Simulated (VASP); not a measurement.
A run of VASP 6.6.1:

INCAR

```
SYSTEM = Sr2SeS
  ALGO = Normal
  EDIFF = 1E-6
  ENCUT = 520
  ISIF = 2
  ISMEAR = 0
  LASPH = .True.
  LCHARG = .False.
  LREAL = .False.
  LWAVE = .False.
  NBANDS = 24
  NELM = 60
  PREC = Accurate
  SIGMA = 0.01
```

KPOINTS

```
k-points
0
Gamma
  6 6 6
  0 0 0
```

Contents of POSCAR:

```
Sr2SeS
1.0
    2.0301586288      1.1721141830      6.6328651429
   -2.0301586288      1.1721141830      6.6328651429
    0.0000000000     -2.3442237095      6.6328659658
Sr Se S
2 1 1
Direct
    0.2469997097      0.2469997097      0.2469997097
    0.7530002903      0.7530002903      0.7530002903
    0.0000000000      0.0000000000      0.0000000000
    0.5000000000      0.5000000000      0.5000000000
```

Potentials or basis: VASP PAW LDA potentials, release 64 (Sr_sv, Se, S).

Run with:

```sh
$ cat potpaw_LDA.64/Sr_sv/POTCAR potpaw_LDA.64/Se/POTCAR potpaw_LDA.64/S/POTCAR > POTCAR
$ mpirun -np 1 vasp_std > vasp.out
```

Hardware: 1 thread of Intel(R) Xeon(R) Platinum 8259CL CPU @ 2.50GHz (Skylake/Cascade Lake), on a shared host.

Q: How long does it take, and how much memory?

A: Wall time 2.7 min on 1 thread of Intel(R) Xeon(R) Platinum 8259CL CPU @ 2.50GHz (Skylake/Cascade Lake) (shared host), peak memory 0.33 GiB. Counts: scf iterations 13, k points 32.
